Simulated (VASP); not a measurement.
A run of VASP 6.6.1 is set up as follows.

INCAR

```
SYSTEM = MgO
ALGO = Normal ; EDIFF = 1E-6
ENCUT = 520 ; GGA = PE
ISIF = 2 ; ISMEAR = -1
LASPH = .True. ; LCHARG = .True.
LELF = .True. ; LREAL = .False.
LVHAR = .True. ; LWAVE = .False.
NBANDS = 11 ; NELM = 100
PREC = Accurate ; SIGMA = 0.05
```

File KPOINTS:

```
k-points
0
Gamma
  16 16 16
  0 0 0
```

Contents of POSCAR:

```
MgO
1.0
    0.0000000000      2.1479784625      2.1479784625
    2.1479784625      0.0000000000      2.1479784625
    2.1479784625      2.1479784625      0.0000000000
Mg O
1 1
Direct
    0.0000000000      0.0000000000      0.0000000000
    0.5000000000      0.5000000000      0.5000000000
```

Potentials or basis: VASP PAW PBE potentials, release 64 (Mg, O).

Command:

```console
$ cat potpaw_PBE.64/Mg/POTCAR potpaw_PBE.64/O/POTCAR > POTCAR
$ mpirun -np 1 vasp_std > vasp.out
```

(1) Estimate the pressure.

(2) Estimate the band gap on the k mesh.

Results:

(1) -4.9 GPa.

(2) 4.17 eV, direct.

Time and hardware: the PBE single point behind this (2 atoms in its input) needed 15 s of wall time on one MPI rank of Intel Xeon 6975P-C. The host was shared with other jobs, which can slow a run.
